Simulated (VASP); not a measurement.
# GaN in VASP: single point with PBEsol

Aim: the single point of GaN with PBEsol.

All numbers are computed with VASP 6.6.1; they aren't measurements. Logs are shortened: lines on timing, memory, paths and dates and some standing lists are left out, and cuts for length are marked.

**1. The cell of the first run**

The cell holds a sheet with vacuum, 2 atoms: a = 3.182 Å, b = 3.182 Å, c = 23.800 Å, α = 90.00°, β = 90.00°, γ = 120.00°.

**2. Single point, PBEsol**

Input file INCAR:

```
ALGO = Normal
DIPOL = 0.5 0.5 0.294
EDIFF = 1E-6
ENCUT = 520
GGA = PS
GGA_COMPAT = F
IDIPOL = 3
ISIF = 2
ISMEAR = 0
LASPH = T
LCHARG = F
LDIPOL = T
LREAL = F
LWAVE = F
NBANDS = 16
NELM = 120
NELMDL = -8
PREC = Accurate
SIGMA = 0.03
```

Input file KPOINTS:

```
k-points
0
Gamma
  12 12 1
```

Input file POSCAR:

```
GaN
1.0
    3.1823505439      0.0000000000      0.0000000000
   -1.5911752720      2.7559964148      0.0000000000
    0.0000000000      0.0000000000     23.8000000000
Ga N
1 1
Direct
    0.3333333333      0.6666666667      0.2941176471
    0.6666666667      0.3333333333      0.2941176471
```

Potentials or basis: VASP PAW PBE potentials, release 64 (Ga_d, N).

On the command line:

```sh
$ cat potpaw_PBE.64/Ga_d/POTCAR potpaw_PBE.64/N/POTCAR > POTCAR
$ mpirun -np 1 vasp_std > vasp.out
```

OUTCAR:

```text
EDIFF = 1E-6
   ENCUT = 520
   GGA = PS
   ISIF = 2
   ISMEAR = 0
   LASPH = T
   LREAL = F
   NELM = 120
   NELMDL = -8
   PREC = Accurate

 ion  position               nearest neighbor table
   1  0.333  0.667  0.294-   2 1.84   2 1.84   2 1.84
   2  0.667  0.333  0.294-   1 1.84   1 1.84   1 1.84

  LATTYP: Found a hexagonal cell.
 ALAT       =     3.1823505439
 C/A-ratio  =     7.4787487022

  Lattice vectors:

 A1 = (   3.1823505439,   0.0000000000,   0.0000000000)
 A2 = (  -1.5911752720,   2.7559964148,   0.0000000000)
 A3 = (   0.0000000000,   0.0000000000,  23.8000000000)

Analysis of symmetry for initial positions (statically):
=====================================================================
 Subroutine PRICEL returns:
 Original cell was already a primitive cell.

 Routine SETGRP: Setting up the symmetry group for a
 hexagonal supercell.

 Subroutine GETGRP returns: Found 12 space group operations
 (whereof  6 operations were pure point group operations)
 out of a pool of 24 trial point group operations.

The static configuration has the point symmetry C_3v.
 The point group associated with its full space group is D_3h.

Analysis of symmetry for dynamics (positions and initial velocities):
=====================================================================
 Subroutine PRICEL returns:
 Original cell was already a primitive cell.

 Routine SETGRP: Setting up the symmetry group for a
 hexagonal supercell.

 Subroutine GETGRP returns: Found 12 space group operations
 (whereof  6 operations were pure point group operations)
 out of a pool of 24 trial point group operations.

The dynamic configuration has the point symmetry C_3v.
 The point group associated with its full space group is D_3h.

 Subroutine INISYM returns: Found 12 space group operations
 (whereof  6 operations are pure point group operations),
 and found     1 'primitive' translations

----------------------------------------------------------------------------------------

                                     Primitive cell

  volume of cell :     208.7390

  direct lattice vectors                    reciprocal lattice vectors
     3.182350544  0.000000000  0.000000000     0.314233139  0.181422587  0.000000000
    -1.591175272  2.755996415  0.000000000     0.000000000  0.362845174  0.000000000
     0.000000000  0.000000000 23.800000000     0.000000000  0.000000000  0.042016807

  length of vectors
     3.182350544  3.182350544 23.800000000     0.362845174  0.362845174  0.042016807

  position of ions in fractional coordinates (direct lattice)
     0.333333333  0.666666667  0.294117647
     0.666666667  0.333333333  0.294117647

  ion indices of the primitive-cell ions
   primitive index   ion index
                 1           1
                 2           2

----------------------------------------------------------------------------------------

 KPOINTS: k-points

Automatic generation of k-mesh.
 Grid dimensions read from file:
 generate k-points for:   12   12    1

 Generating k-lattice:

  Cartesian coordinates                     Fractional coordinates (reciprocal lattice)
     0.026186095  0.015118549  0.000000000     0.083333333  0.000000000  0.000000000
     0.000000000  0.030237098  0.000000000     0.000000000  0.083333333  0.000000000
     0.000000000  0.000000000  0.042016807     0.000000000  0.000000000  1.000000000

  Length of vectors
     0.030237098  0.030237098  0.042016807

  Shift w.r.t. Gamma in fractional coordinates (k-lattice)
     0.000000000  0.000000000  0.000000000

 Subroutine IBZKPT returns following result:
 ===========================================

 Found     19 irreducible k-points:

 Following reciprocal coordinates:
            Coordinates               Weight
  0.000000  0.000000  0.000000      1.000000
  0.083333 -0.000000  0.000000      6.000000
  0.166667 -0.000000  0.000000      6.000000
  0.250000  0.000000  0.000000      6.000000
  0.333333 -0.000000  0.000000      6.000000
  0.416667  0.000000  0.000000      6.000000
[... 11 lines left out ...]
  0.333333  0.250000  0.000000     12.000000
  0.333333  0.333333  0.000000      2.000000
   k-points           NKPTS =     19   k-points in BZ     NKDIM =     19   number of bands    NBANDS=     16
   number of dos      NEDOS =    301   number of ions     NIONS =      2
   total plane-waves  NPLWV = 103680
   dimension x,y,z NGX =    24 NGY =   24 NGZ =  180
   dimension x,y,z NGXF=    48 NGYF=   48 NGZF=  360
   ions per type =               1   1
   NGX,Y,Z   is equivalent  to a cutoff of  12.54, 12.54, 12.57 a.u.
   NGXF,Y,Z  is equivalent  to a cutoff of  25.08, 25.08, 25.15 a.u.
 SYSTEM =  unknown system
   PREC   = accura    normal or accurate (medium, high low for compatibility)
   ISTART =      0    job   : 0-new  1-cont  2-samecut
   ICHARG =      2    charge: 1-file 2-atom 10-const
   ISPIN  =      1    spin polarized calculation?
   LNONCOLLINEAR =      F non collinear calculations
   LSORBIT =      F    spin-orbit coupling
   LASPH  =      T    aspherical Exc in radial PAW
   ENCUT  =  520.0 eV  38.22 Ry    6.18 a.u.   5.92  5.92 44.25*2*pi/ulx,y,z
   NELM   =    120;   NELMIN=  2; NELMDL= -8     # of ELM steps
   EDIFF  = 0.1E-05   stopping-criterion for ELM
   LREAL  =      F    real-space projection
   EDIFFG = 0.1E-04   stopping-criterion for IOM
   NSW    =      0    number of steps for IOM
   IBRION =     -1    ionic relax: 0-MD 1-quasi-New 2-CG
   NFREE  =      0    steps in history (QN), initial steepest desc. (CG)
   ISIF   =      2    stress and relaxation
   ISYM   =      2    0-nonsym 1-usesym 2-fastsym
   POTIM  = 0.5000    time-step for ionic-motion
   TEBEG  =    0.0;   TEEND  =   0.0 temperature during run
   PSTRESS=    0.0 pullay stress
   NELECT =      18.0000    total number of electrons
   NUPDOWN=      -1.0000    fix difference up-down
   EMIN   =  10.00;   EMAX   =-10.00  energy-range for DOS
   EFERMI =   0.00;   METHOD = LEGACY
   ISMEAR =     0;   SIGMA  =   0.03  broadening in eV -4-tet -1-fermi 0-gaus
   EFERMI_NEDOS =   21; number of points for ismear=-14 and -15
   IALGO  =     38    algorithm
   IMIX   =      4    mixing-type and parameters
     AMIX     =   0.40;   BMIX     =  1.00
     AMIX_MAG =   1.60;   BMIX_MAG =  1.00
  volume/ion in A,a.u.               =     104.37       704.32
  Fermi-wavevector in a.u.,A,eV,Ry     =   0.723266  1.366774  7.117386  0.523113
  Thomas-Fermi vector in A             =   1.813438
   LORBIT       =      0    0 simple, 1 ext, 2 COOP (PROOUT), +10 PAW based schemes
   GGA     = PS    functional components
   LHFCALC =     F    Hartree Fock is set to
   AEXX    =    0.0000 exact exchange contribution
   IVDW    =     0    specifies the selected vdW correction
   LEPSILON=     F    determine dielectric tensor
   LRPA    =     F    only Hartree local field effects (RPA)
 non-spin polarized calculation
 Gauss-broadening in eV      SIGMA  =   0.03
  energy-cutoff  :      520.00
  volume of cell :      208.74
 maximum number of plane-waves:      5660
 NGX is ok and might be reduce to    24

 dipolmoment           0.000000      0.000000     -0.000008 electrons x Angstroem

 number of electron      17.9999992 magnetization

 dipolmoment           0.000000      0.000000      0.000003 electrons x Angstroem

 Free energy of the ion-electron system (eV)
  ---------------------------------------------------
  ext. energy  EPLUGINS =         0.00000000
  ---------------------------------------------------
  free energy    TOTEN  =       -12.25520007 eV

  energy without entropy =      -12.25520007  energy(sigma->0) =      -12.25520007

 E-fermi :  -4.1488     XC(G=0):  -1.8635

 val. band max:       -4.2718197003   @ k =   0.3333   0.3333   0.0000
 cond. band min:      -1.9334102114   @ k =   0.0000   0.0000   0.0000
 fundamental gap:      2.3384094889
 Fermi energy:        -4.1487939884

 k-point     1 :       0.0000    0.0000    0.0000
  band No.  band energies     occupation
      1     -19.6322      2.00000
      2     -17.5883      2.00000
      3     -17.5883      2.00000
      4     -17.2974      2.00000
      5     -17.2974      2.00000
      6     -16.6362      2.00000
[... 8 lines left out ...]
     15       2.5043      0.00000
     16       2.8122      0.00000

 k-point     2 :       0.0833   -0.0000    0.0000
  band No.  band energies     occupation
      1     -19.5751      2.00000
      2     -17.5909      2.00000
      3     -17.5669      2.00000
      4     -17.3069      2.00000
      5     -17.2987      2.00000
      6     -16.6008      2.00000
[... 8 lines left out ...]
     15       2.6603      0.00000
     16       2.8942      0.00000

 k-point     3 :       0.1667   -0.0000    0.0000
  band No.  band energies     occupation
      1     -19.4228      2.00000
      2     -17.5908      2.00000
      3     -17.5078      2.00000
      4     -17.3324      2.00000
      5     -17.3024      2.00000
      6     -16.4885      2.00000
[... 8 lines left out ...]
     15       3.1021      0.00000
     16       3.1260      0.00000

 k-point     4 :       0.2500    0.0000    0.0000
  band No.  band energies     occupation
      1     -19.2295      2.00000
      2     -17.5723      2.00000
      3     -17.4247      2.00000
      4     -17.3665      2.00000
      5     -17.3075      2.00000
      6     -16.2812      2.00000
[... 8 lines left out ...]
     15       3.5276      0.00000
     16       3.6938      0.00000
[... 229 lines left out ...]
 k-point    17 :       0.2500    0.2500    0.0000
  band No.  band energies     occupation
      1     -18.9055      2.00000
      2     -17.5440      2.00000
      3     -17.4111      2.00000
      4     -17.3383      2.00000
      5     -17.2698      2.00000
      6     -15.4339      2.00000
[... 8 lines left out ...]
     15       5.3463      0.00000
     16       5.3969      0.00000

 k-point    18 :       0.3333    0.2500    0.0000
  band No.  band energies     occupation
      1     -18.8563      2.00000
      2     -17.5311      2.00000
      3     -17.4152      2.00000
      4     -17.3476      2.00000
      5     -17.2572      2.00000
      6     -15.1658      2.00000
[... 8 lines left out ...]
     15       6.2860      0.00000
     16       6.3988      0.00000

 k-point    19 :       0.3333    0.3333    0.0000
  band No.  band energies     occupation
      1     -18.8354      2.00000
      2     -17.5329      2.00000
      3     -17.4124      2.00000
      4     -17.3553      2.00000
      5     -17.2571      2.00000
      6     -15.0543      2.00000
[... 8 lines left out ...]
     15       7.1256      0.00000
     16       7.5039      0.00000

------------------------ aborting loop because EDIFF is reached ----------------------------------------

 vacuum level on the upper side and lower side of the slab       (xc-potential included)        -0.010        -0.010

  FORCE on cell =-STRESS in cart. coord.  units (eV):
  Direction    XX          YY          ZZ          XY          YZ          ZX
  --------------------------------------------------------------------------------------
  -------------------------------------------------------------------------------------
  Total       -0.1039752     -0.1039752     -0.0131245      0.0000000      0.0000000     -0.0000000
  in kB       -0.7980623     -0.7980623     -0.1007369      0.0000000      0.0000000     -0.0000000
  external PRESSURE =      -0.5656205 kB  Pullay stress =       0.0000000 kB

 VOLUME and BASIS-vectors are now :
 -----------------------------------------------------------------------------
  energy-cutoff  :      520.00
  volume of cell :      208.74
      direct lattice vectors                 reciprocal lattice vectors
     3.182350544  0.000000000  0.000000000     0.314233139  0.181422587  0.000000000
    -1.591175272  2.755996415  0.000000000     0.000000000  0.362845174  0.000000000
     0.000000000  0.000000000 23.800000000     0.000000000  0.000000000  0.042016807

 POSITION                                       TOTAL-FORCE (eV/Angst)
 -----------------------------------------------------------------------------------
     -0.00000      1.83733      7.00000        -0.000000      0.000000     -0.000000
      1.59118      0.91867      7.00000         0.000000      0.000000      0.000000
 -----------------------------------------------------------------------------------
    total drift:                                0.000006     -0.000003      0.000185

  FREE ENERGIE OF THE ION-ELECTRON SYSTEM (eV)
  ---------------------------------------------------
  free  energy   TOTEN  =       -12.2552000701 eV

  energy  without entropy=      -12.2552000701  energy(sigma->0) =      -12.25520007

 vacuum level on the upper side and lower side of the slab         1.107         1.106
```

Wall time 2.3 min (1 thread of Intel Xeon Platinum 8259CL at 2.50GHz (Skylake/Cascade Lake), shared host); peak memory 0.3 GiB.

What came out:

- Free energy: -12.2552 eV
- Band gap on the k mesh: 2.34 eV (least direct gap 2.59 eV)

Caveat: the PAW data sets were made with another functional, which shifts forces and pressure a little.
